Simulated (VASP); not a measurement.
# In3Sb (Pm-3m) in VASP: notebook

The runs below take In3Sb through single point, with PBEsol.

Program: VASP 6.6.1. These are calculated values, not measurements. Logs are shortened: lines on timing, memory, paths and dates and some standing lists are left out, and cuts for length are marked.

### Step 1. The cell of the first run

Symmetry: Pm-3m, No. 221, cubic system. Conventional cell: a = 4.837 Å, b = 4.837 Å, c = 4.837 Å, α = 90.00°, β = 90.00°, γ = 90.00°. Within 4.5 Å of In (site symmetry 4/mmm) lie 8 In at 3.42 Å and 4 Sb at 3.42 Å. Sb (site symmetry m-3m) has 12 In at 3.42 Å within 4.5 Å.

### Step 2. Single point, PBEsol

Contents of INCAR:

```
  ALGO = Fast
  EDIFF = 1E-6
  ENCUT = 520
  GGA = PS
  ISIF = 2
  ISMEAR = 0
  LASPH = T
  LCHARG = T
  LELF = T
  LREAL = F
  LVHAR = T
  LWAVE = F
  NBANDS = 30
  NELM = 100
  PREC = Accurate
  SIGMA = 0.05
```

Contents of KPOINTS:

```
k-points
0
Gamma
  10 10 10
```

Contents of POSCAR:

```
In3Sb
1.0
    4.8369620000      0.0000000000      0.0000000000
    0.0000000000      4.8369620000      0.0000000000
    0.0000000000      0.0000000000      4.8369620000
In Sb
3 1
Direct
    0.5000000000      0.5000000000      0.0000000000
    0.5000000000      0.0000000000      0.5000000000
    0.0000000000      0.5000000000      0.5000000000
    0.0000000000      0.0000000000      0.0000000000
```

Potentials or basis: VASP PAW PBE potentials, release 64 (In_d, Sb).

Command:

```console
cat potpaw_PBE.64/In_d/POTCAR potpaw_PBE.64/Sb/POTCAR > POTCAR
mpirun -np 1 vasp_std > vasp.out
```

OUTCAR:

```text
EDIFF = 1E-6
   ENCUT = 520
   GGA = PS
   ISIF = 2
   ISMEAR = 0
   LASPH = T
   LREAL = F
   NELM = 100
   PREC = Accurate

 ion  position               nearest neighbor table
   1  0.500  0.500  0.000-   2 3.42   3 3.42   4 3.42   2 3.42   3 3.42   2 3.42   4 3.42   2 3.42
                             3 3.42   4 3.42   3 3.42   4 3.42
   2  0.500  0.000  0.500-   1 3.42   3 3.42   4 3.42   1 3.42   4 3.42   1 3.42   3 3.42   1 3.42
                             3 3.42   4 3.42   4 3.42   3 3.42
   3  0.000  0.500  0.500-   1 3.42   2 3.42   4 3.42   1 3.42   4 3.42   2 3.42   4 3.42   4 3.42
                             1 3.42   2 3.42   1 3.42   2 3.42
   4  0.000  0.000  0.000-   1 3.42   2 3.42   3 3.42   2 3.42   3 3.42   1 3.42   3 3.42   3 3.42
                             1 3.42   2 3.42   2 3.42   1 3.42

  LATTYP: Found a simple cubic cell.
 ALAT       =     4.8369620000

  Lattice vectors:

 A1 = (   4.8369620000,   0.0000000000,   0.0000000000)
 A2 = (   0.0000000000,   4.8369620000,   0.0000000000)
 A3 = (   0.0000000000,   0.0000000000,   4.8369620000)

Analysis of symmetry for initial positions (statically):
=====================================================================
 Subroutine PRICEL returns:
 Original cell was already a primitive cell.

 Routine SETGRP: Setting up the symmetry group for a
 simple cubic supercell.

 Subroutine GETGRP returns: Found 48 space group operations
 (whereof 48 operations were pure point group operations)
 out of a pool of 48 trial point group operations.

The static configuration has the point symmetry O_h .

Analysis of symmetry for dynamics (positions and initial velocities):
=====================================================================
 Subroutine PRICEL returns:
 Original cell was already a primitive cell.

 Routine SETGRP: Setting up the symmetry group for a
 simple cubic supercell.

 Subroutine GETGRP returns: Found 48 space group operations
 (whereof 48 operations were pure point group operations)
 out of a pool of 48 trial point group operations.

The dynamic configuration has the point symmetry O_h .

 Subroutine INISYM returns: Found 48 space group operations
 (whereof 48 operations are pure point group operations),
 and found     1 'primitive' translations

----------------------------------------------------------------------------------------

                                     Primitive cell

  volume of cell :     113.1665

  direct lattice vectors                    reciprocal lattice vectors
     4.836962000  0.000000000  0.000000000     0.206741339  0.000000000  0.000000000
     0.000000000  4.836962000  0.000000000     0.000000000  0.206741339  0.000000000
     0.000000000  0.000000000  4.836962000     0.000000000  0.000000000  0.206741339

  length of vectors
     4.836962000  4.836962000  4.836962000     0.206741339  0.206741339  0.206741339

  position of ions in fractional coordinates (direct lattice)
     0.500000000  0.500000000  0.000000000
     0.500000000  0.000000000  0.500000000
     0.000000000  0.500000000  0.500000000
     0.000000000  0.000000000  0.000000000

  ion indices of the primitive-cell ions
   primitive index   ion index
                 1           1
                 2           2
                 3           3
                 4           4

----------------------------------------------------------------------------------------

 KPOINTS: k-points

Automatic generation of k-mesh.
 Grid dimensions read from file:
 generate k-points for:   10   10   10

 Generating k-lattice:

  Cartesian coordinates                     Fractional coordinates (reciprocal lattice)
     0.020674134  0.000000000  0.000000000     0.100000000  0.000000000  0.000000000
     0.000000000  0.020674134  0.000000000     0.000000000  0.100000000  0.000000000
     0.000000000  0.000000000  0.020674134     0.000000000  0.000000000  0.100000000

  Length of vectors
     0.020674134  0.020674134  0.020674134

  Shift w.r.t. Gamma in fractional coordinates (k-lattice)
     0.000000000  0.000000000  0.000000000

 Subroutine IBZKPT returns following result:
 ===========================================

 Found     56 irreducible k-points:

 Following reciprocal coordinates:
            Coordinates               Weight
  0.000000  0.000000  0.000000      1.000000
  0.100000  0.000000  0.000000      6.000000
  0.200000  0.000000  0.000000      6.000000
  0.300000  0.000000  0.000000      6.000000
  0.400000  0.000000  0.000000      6.000000
  0.500000  0.000000  0.000000      3.000000
[... 16 lines left out ...]
  0.200000  0.100000  0.100000     24.000000
  0.300000  0.100000  0.100000     24.000000
 [... further k-points ...]
   k-points           NKPTS =     56   k-points in BZ     NKDIM =     56   number of bands    NBANDS=     30
   number of dos      NEDOS =    301   number of ions     NIONS =      4
   total plane-waves  NPLWV =  46656
   dimension x,y,z NGX =    36 NGY =   36 NGZ =   36
   dimension x,y,z NGXF=    72 NGYF=   72 NGZF=   72
   ions per type =               3   1
   NGX,Y,Z   is equivalent  to a cutoff of  12.37, 12.37, 12.37 a.u.
   NGXF,Y,Z  is equivalent  to a cutoff of  24.75, 24.75, 24.75 a.u.
 SYSTEM =  unknown system
   PREC   = accura    normal or accurate (medium, high low for compatibility)
   ISTART =      0    job   : 0-new  1-cont  2-samecut
   ICHARG =      2    charge: 1-file 2-atom 10-const
   ISPIN  =      1    spin polarized calculation?
   LNONCOLLINEAR =      F non collinear calculations
   LSORBIT =      F    spin-orbit coupling
   LASPH  =      T    aspherical Exc in radial PAW
   ENCUT  =  520.0 eV  38.22 Ry    6.18 a.u.   8.99  8.99  8.99*2*pi/ulx,y,z
   NELM   =    100;   NELMIN=  2; NELMDL= -5     # of ELM steps
   EDIFF  = 0.1E-05   stopping-criterion for ELM
   LREAL  =      F    real-space projection
   EDIFFG = 0.1E-04   stopping-criterion for IOM
   NSW    =      0    number of steps for IOM
   IBRION =     -1    ionic relax: 0-MD 1-quasi-New 2-CG
   NFREE  =      0    steps in history (QN), initial steepest desc. (CG)
   ISIF   =      2    stress and relaxation
   ISYM   =      2    0-nonsym 1-usesym 2-fastsym
   POTIM  = 0.5000    time-step for ionic-motion
   TEBEG  =    0.0;   TEEND  =   0.0 temperature during run
   PSTRESS=    0.0 pullay stress
   NELECT =      44.0000    total number of electrons
   NUPDOWN=      -1.0000    fix difference up-down
   EMIN   =  10.00;   EMAX   =-10.00  energy-range for DOS
   EFERMI =   0.00;   METHOD = LEGACY
   ISMEAR =     0;   SIGMA  =   0.05  broadening in eV -4-tet -1-fermi 0-gaus
   EFERMI_NEDOS =   21; number of points for ismear=-14 and -15
   IALGO  =     68    algorithm
   IMIX   =      4    mixing-type and parameters
     AMIX     =   0.40;   BMIX     =  1.00
     AMIX_MAG =   1.60;   BMIX_MAG =  1.00
  volume/ion in A,a.u.               =      28.29       190.92
  Fermi-wavevector in a.u.,A,eV,Ry     =   1.194867  2.257972 19.425148  1.427708
  Thomas-Fermi vector in A             =   2.330847
   LORBIT       =      0    0 simple, 1 ext, 2 COOP (PROOUT), +10 PAW based schemes
   GGA     = PS    functional components
   LHFCALC =     F    Hartree Fock is set to
   AEXX    =    0.0000 exact exchange contribution
   IVDW    =     0    specifies the selected vdW correction
   LEPSILON=     F    determine dielectric tensor
   LRPA    =     F    only Hartree local field effects (RPA)
 non-spin polarized calculation
 RMM-DIIS sequential band-by-band and
 Gauss-broadening in eV      SIGMA  =   0.05
  energy-cutoff  :      520.00
  volume of cell :      113.17
 maximum number of plane-waves:      3112
 NGX is ok and might be reduce to    36

 number of electron      43.9999994 magnetization

 Free energy of the ion-electron system (eV)
  ---------------------------------------------------
  ext. energy  EPLUGINS =         0.00000000
  ---------------------------------------------------
  free energy    TOTEN  =       -13.34387778 eV

  energy without entropy =      -13.33976340  energy(sigma->0) =      -13.34182059

 E-fermi :   6.6414     XC(G=0): -10.0499

 val. band max:        6.6189968107   @ k =   0.5000   0.1000   0.0000
 cond. band min:       6.6470936245   @ k =   0.3000   0.1000   0.0000
 fundamental gap:      0.0280968138
 Fermi energy:         6.6414178577

 k-point     1 :       0.0000    0.0000    0.0000
  band No.  band energies     occupation
      1      -7.8161      2.00000
      2      -7.8144      2.00000
      3      -7.8144      2.00000
      4      -7.8144      2.00000
      5      -7.6846      2.00000
      6      -7.6846      2.00000
[... 22 lines left out ...]
     29      12.7310      0.00000
     30      13.1698      0.00000

 k-point     2 :       0.1000    0.0000    0.0000
  band No.  band energies     occupation
      1      -7.8128      2.00000
      2      -7.8088      2.00000
      3      -7.8059      2.00000
      4      -7.8059      2.00000
      5      -7.6835      2.00000
      6      -7.6788      2.00000
[... 22 lines left out ...]
     29      12.9775      0.00000
     30      13.3791      0.00000

 k-point     3 :       0.2000    0.0000    0.0000
  band No.  band energies     occupation
      1      -7.8087      2.00000
      2      -7.7882      2.00000
      3      -7.7809      2.00000
      4      -7.7809      2.00000
      5      -7.6806      2.00000
      6      -7.6624      2.00000
[... 22 lines left out ...]
     29      13.2570      0.00000
     30      13.4988      0.00000

 k-point     4 :       0.3000    0.0000    0.0000
  band No.  band energies     occupation
      1      -7.8033      2.00000
      2      -7.7585      2.00000
      3      -7.7417      2.00000
      4      -7.7417      2.00000
      5      -7.6762      2.00000
      6      -7.6383      2.00000
[... 22 lines left out ...]
     29      13.5365      0.00000
     30      13.5814      0.00000

 k-point     5 :       0.4000    0.0000    0.0000
  band No.  band energies     occupation
      1      -7.7987      2.00000
      2      -7.7285      2.00000
      3      -7.6929      2.00000
      4      -7.6929      2.00000
      5      -7.6696      2.00000
      6      -7.6127      2.00000
[... 22 lines left out ...]
     29      12.5969      0.00000
     30      12.7836      0.00000
[... 526 lines left out ...]
     29      12.4998      0.00000
     30      13.7122      0.00000

 k-point    22 :       0.1000    0.1000    0.1000
  band No.  band energies     occupation
      1      -7.8062      2.00000
      2      -7.7940      2.00000
      3      -7.7940      2.00000
      4      -7.7906      2.00000
      5      -7.6741      2.00000
      6      -7.6741      2.00000
[... 22 lines left out ...]
     29      13.1241      0.00000
     30      13.3852      0.00000

 k-point    23 :       0.2000    0.1000    0.1000
  band No.  band energies     occupation
      1      -7.7982      2.00000
      2      -7.7812      2.00000
      3      -7.7724      2.00000
      4      -7.7648      2.00000
      5      -7.6711      2.00000
      6      -7.6569      2.00000
[... 22 lines left out ...]
     29      12.6319      0.00000
     30      13.4559      0.00000

 k-point    24 :       0.3000    0.1000    0.1000
  band No.  band energies     occupation
      1      -7.7904      2.00000
      2      -7.7563      2.00000
      3      -7.7382      2.00000
      4      -7.7282      2.00000
      5      -7.6673      2.00000
      6      -7.6323      2.00000
[... 22 lines left out ...]
     29      11.7077      0.00000
     30      13.7229      0.00000

 [... further k-points ...]
[... 5 lines left out ...]
  --------------------------------------------------------------------------------------
  -------------------------------------------------------------------------------------
  Total       -1.9038143     -1.9038143     -1.9038143      0.0000000      0.0000000     -0.0000000
  in kB      -26.9536222    -26.9536222    -26.9536222      0.0000000      0.0000000     -0.0000000
  external PRESSURE =     -26.9536222 kB  Pullay stress =       0.0000000 kB

 VOLUME and BASIS-vectors are now :
 -----------------------------------------------------------------------------
  energy-cutoff  :      520.00
  volume of cell :      113.17
      direct lattice vectors                 reciprocal lattice vectors
     4.836962000  0.000000000  0.000000000     0.206741339  0.000000000  0.000000000
     0.000000000  4.836962000  0.000000000     0.000000000  0.206741339  0.000000000
     0.000000000  0.000000000  4.836962000     0.000000000  0.000000000  0.206741339

 POSITION                                       TOTAL-FORCE (eV/Angst)
 -----------------------------------------------------------------------------------
      2.41848      2.41848      0.00000         0.000000      0.000000      0.000000
      2.41848      0.00000      2.41848         0.000000      0.000000      0.000000
      0.00000      2.41848      2.41848         0.000000      0.000000      0.000000
      0.00000      0.00000      0.00000         0.000000      0.000000      0.000000
 -----------------------------------------------------------------------------------
    total drift:                                0.000000      0.000000      0.000000

  FREE ENERGIE OF THE ION-ELECTRON SYSTEM (eV)
  ---------------------------------------------------
  free  energy   TOTEN  =       -13.3438777769 eV

  energy  without entropy=      -13.3397634020  energy(sigma->0) =      -13.34182059
```

Wall time 63 s (1 thread of Intel Xeon 6975P-C (Granite Rapids), shared host); peak memory 0.31 GiB.

What came out:

```yaml
Free_energy: -13.3439 eV
Pressure: -2.7 GPa
Band_gap_on_the_k_mesh: zero (bands 22 and 23 overlap by 3.54 eV)
```

Levels at points of the mesh, in eV from the Fermi level:
```tsv
k point	band 20	band 21	band 22	band 23	band 24	band 25
(0.00, 0.00, 0.00)	-2.72	-2.28	-2.28	2.36	2.36	2.36
(0.50, 0.00, 0.00)	-1.43	-1.43	-0.10	-0.10	0.27	1.17
(0.50, 0.50, 0.00)	-0.48	-0.02	0.38	0.38	1.43	1.64
(0.50, 0.50, 0.50)	-3.83	-3.83	-3.83	-3.00	5.33	5.33
```

Caveat: the PAW data sets were made with another functional, which shifts forces and pressure a little; spin-orbit coupling is left out, which moves the levels of the heavy elements.

### Step 3. Single point, PBEsol

Contents of INCAR:

```
SYSTEM = In3Sb
  PREC = Accurate
  ENCUT = 520
  EDIFF = 1E-6
  ISMEAR = 0
  SIGMA = 0.2
  LREAL = .FALSE.
  LASPH = .TRUE.
  NELM = 60
  ALGO = Fast
  ISIF = 2
  LWAVE = .FALSE.
  LCHARG = .FALSE.
  GGA = PS
  NBANDS = 30
```

Contents of KPOINTS:

```
Automatic mesh
0
G
  10 10 10
  0 0 0
```

POSCAR is that of step 2.

Potentials or basis: VASP PAW PBE potentials, release 64 (In_d, Sb).

Command:

```console
cat potpaw_PBE.64/In_d/POTCAR potpaw_PBE.64/Sb/POTCAR > POTCAR
mpirun -np 1 vasp_std > vasp.out
```

It took 67 s on 1 thread of Intel Xeon 6975P-C (Granite Rapids), shared host; peak memory 0.31 GiB.

Results (log left out):

| Property | Result |
| --- | --- |
| Free energy | -13.3668 eV |
| Pressure | -2.7 GPa |
| Band gap on the k mesh | zero (bands 22 and 23 overlap by 3.54 eV) |

Levels at points of the mesh, in eV from the Fermi level:
```tsv
k point	band 19	band 20	band 21	band 22	band 23	band 24	band 25	band 26
(0.00, 0.00, 0.00)	-2.74	-2.74	-2.30	-2.30	2.34	2.34	2.34	3.89
(0.50, 0.00, 0.00)	-1.75	-1.46	-1.46	-0.12	-0.12	0.24	1.15	4.44
(0.50, 0.50, 0.00)	-5.60	-0.50	-0.05	0.35	0.35	1.41	1.62	1.62
(0.50, 0.50, 0.50)	-4.33	-3.86	-3.86	-3.86	-3.02	5.31	5.31	5.31
```

Caveat: the PAW data sets were made with another functional, which shifts forces and pressure a little; spin-orbit coupling is left out, which moves the levels of the heavy elements.

The gap in the log of VASP goes by the Fermi energy; the results here count the filled bands.